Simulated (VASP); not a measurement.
# Se: single point with PBE

Crystal: Se.

```
Se
1.0
     4.45652    0.00000    0.00000
    -2.22826    3.85946    0.00000
     0.00000    0.00000    5.04544
Se
3
Cartesian
  0.9924 0.0000 1.6818
  -0.4962 0.8595 3.3636
  1.7321 3.0000 0.0000
```

```json
{"Program": "VASP 6.6.1", "Task": "single point", "Functional": "PBE", "Potentials or basis": "VASP PAW PBE potentials, release 64 (Se)", "Cutoff": "520 eV", "k mesh": "6 × 6 × 6", "Occupations": "gaussian, width 0.02 eV", "Spin": "no spin polarisation", "Dipole correction": "no", "Further INCAR settings": "ALGO = Normal; EDIFF = 1e-06; NBANDS = 16"}
```

```
Pressure               : 0.3 GPa
Largest force          : 0.026 eV/Å
Band gap on the k mesh : 0.97 eV (least direct gap 1.17 eV)
```

Forces in eV/Å, atoms in the order of the input:
```
Se   0.026  0.000  0.000
Se  -0.013  0.022  0.000
Se  -0.013 -0.022  0.000
```

Stress tensor (GPa, compression positive):
```
0.26 0.00 0.00
0.00 0.26 0.00
0.00 0.00 0.41
```

Levels at points of the mesh, in eV from the valence-band top:
```csv
k point,band 5,band 6,band 7,band 8,band 9,band 10,band 11,band 12,band 13,band 14
"(0.00, 0.00, 0.00)",-3.71,-3.49,-1.86,-1.86,-0.34,1.86,1.86,2.23,6.01,6.61
"(0.50, 0.00, 0.00)",-4.46,-3.18,-2.69,-1.68,-0.90,1.94,2.34,3.89,5.50,7.62
"(0.00, 0.00, 0.50)",-3.22,-3.22,-1.37,-1.37,-1.01,1.29,1.31,1.31,6.42,7.43
"(0.50, 0.00, 0.50)",-4.19,-4.00,-1.69,-1.22,0.00,1.54,2.66,2.89,6.31,7.92
```

Wall time 36 s on 1 thread of Intel(R) Xeon(R) Platinum 8488C (Sapphire Rapids) (shared host), peak memory 0.22 GiB.

A k mesh can miss the band edges.
